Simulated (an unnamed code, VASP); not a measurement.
**Mo3H: VASP beside the unnamed code**

Contents of INCAR:

```
PREC     = Accurate       # precision mode
ENCUT    = 450            # plane-wave cutoff, eV
EDIFF    = 1E-6           # SCF threshold, eV
ISMEAR   = 0              # smearing method
SIGMA    = 0.1            # smearing width, eV
LREAL    = False          # projectors in reciprocal space
LASPH    = True           # aspherical terms in the spheres
NELM     = 300            # most SCF steps
ALGO     = Normal         # electronic algorithm
ISIF     = 2              # what is computed and relaxed
LWAVE    = False          # write WAVECAR
LCHARG   = False          # write CHGCAR
ISPIN    = 2              # spin polarisation
MAGMOM   = 0 0 0 1        # initial moments
LORBIT   = 11             # projections on sites
LMAXMIX  = 4              # l up to which the mixer works
LDIPOL   = True         
IDIPOL   = 3            
DIPOL    = 0.5 0.5 0.348
GGA      = PE             # functional
NBANDS   = 34             # bands
GGA_COMPAT= False        
NELMDL   = -8           
AMIX     = 0.1          
BMIX     = 1E-4         
AMIX_MAG = 0.4          
BMIX_MAG = 1E-4         
KPAR     = 4
```

Contents of KPOINTS:

```
Automatic mesh
0
Gamma
  10 10 1
```

POSCAR

```
Mo3H
1.0
    2.7370454666      0.0000000000      0.0000000000
   -0.9123484889      2.5805112132      0.0000000000
    0.0000000000      0.0000000000     21.3082440588
Mo H
3 1
Direct
    0.5000000000      0.5000000000      0.1877207708
    0.0000000000      0.0000000000      0.2888166433
    0.5000000000      0.5000000000      0.3899074948
    0.5000000000      0.5000000000      0.5264743556
```

Input for the unnamed code:

```yaml
crystal:
  lattice:
    - [2.7370454666, 0.0, 0.0]
    - [-0.9123484889, 2.5805112132, 0.0]
    - [0.0, 0.0, 21.3082440588]
  atoms:
    - { symbol: Mo, position: [0.5, 0.5, 0.1877207708] }
    - { symbol: Mo, position: [0.0, 0.0, 0.2888166433] }
    - { symbol: Mo, position: [0.5, 0.5, 0.3899074948] }
    - { symbol: H, position: [0.5, 0.5, 0.5264743556], spin: 1.0 }
basis:
  ecutwfc: 420
kpoints:
  mp_grid: { grid: [10, 10, 1] }
hamiltonian:
  xc: pbe
  pseudopotentials: { kind: paw, paw: { folder: soft_1 } }
scf:
  occupations: { method: gaussian, width: 0.1 }
output:
  forces: true
  eigenvalues: true
  populations: true
magnetization:
  spin_polarized: true
efield:
  axis: 3
  dipole_correction: true
  ramp_width: 0.04
```

Alike in both runs: task single point; functional PBE; k mesh 10 × 10 × 1; occupations gaussian, width 0.1 eV; collinear spin.

```csv
,VASP,unnamed code
version,VASP 6.6.1,unnamed code
potentials or method,"VASP PAW PBE potentials, release 64 (Mo_sv, H)","scalar-relativistic, plane waves, PAW"
plane-wave cutoff (eV),450,420
valence electrons in the cell,43,43
```

```tsv
	VASP	unnamed code	unnamed code less VASP
gap on the k mesh at the Fermi level (eV)	none	none	-
rms of the force components (eV/Å)	0.354	0.349	-0.0053
net moment per atom (μB)	0.18	0.18	0.000
size of the moment on the site where the two differ most (μB)	0.29	0.62	+0.336
```

Site moments also hang on the region over which each program counts them. Atom by atom the forces differ by 0.011 eV/Å (rms over components). A gap of «none» marks a metal or a gap that the smearing closes. With one functional, cell and mesh, what is left measures potentials, basis and numerics.

Cost of the runs:

|  | VASP | unnamed code |
| --- | --- | --- |
| wall time | not given | 52 s |
| run on | 4 cores (one MPI rank each) | 1 thread |
| processor | Intel Xeon 6975P-C (Granite Rapids) | Arm Neoverse V1 |
| launch command | `mpirun -np 4 vasp_std > vasp.out` | `dft run input.yaml --threads 1 --pin off --max-ram 3072MiB --backend cpu --events-out ev --progress --plain --runs-dir out` |

Each run was timed once on a shared host, so it is rough. A time includes anything else that the run computed. The unnamed code was a development build. These times show the scale of the cost.
